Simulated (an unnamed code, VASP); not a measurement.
## One calculation of Te, two programs

```
Te
1.0
     4.52380    0.00000    0.00000
    -2.26190    3.91773    0.00000
     0.00000    0.00000    5.94838
Te
3
Direct
  0.26820 0.00000 0.83333
  0.00000 0.26820 0.16667
  0.73180 0.73180 0.50000
```

Alike in both runs: functional PBE; k mesh 10 × 10 × 8; occupations gaussian, width 0.05 eV; no spin polarisation.

The unnamed code relaxed the structure, and its values are those at the end. VASP's run is a single point on that final structure, the one shown.

```csv
,VASP,unnamed code
version,VASP 6.6.1,unnamed code
potentials or method,"VASP PAW PBE potentials, release 64 (Te)","scalar-relativistic, plane waves, PAW"
plane-wave cutoff (eV),520,420
valence electrons in the cell,18,48
```

```csv
,VASP,unnamed code,unnamed code less VASP
gap on the k mesh at the Fermi level (eV),0.53,0.53,+0.003
least direct gap on the mesh (eV),0.64,0.65,+0.011
pressure (GPa),0.0,0.0,0.00
rms of the force components (eV/Å),0.003,0.002,-0.0018
```

The functional is the same, so the differences come from potentials, cutoffs and numerics. VASP's potentials hold 18 valence electrons a cell and the unnamed code's 48, so a difference there can come from the potentials and not from the codes.

Neither program's run includes spin-orbit coupling.
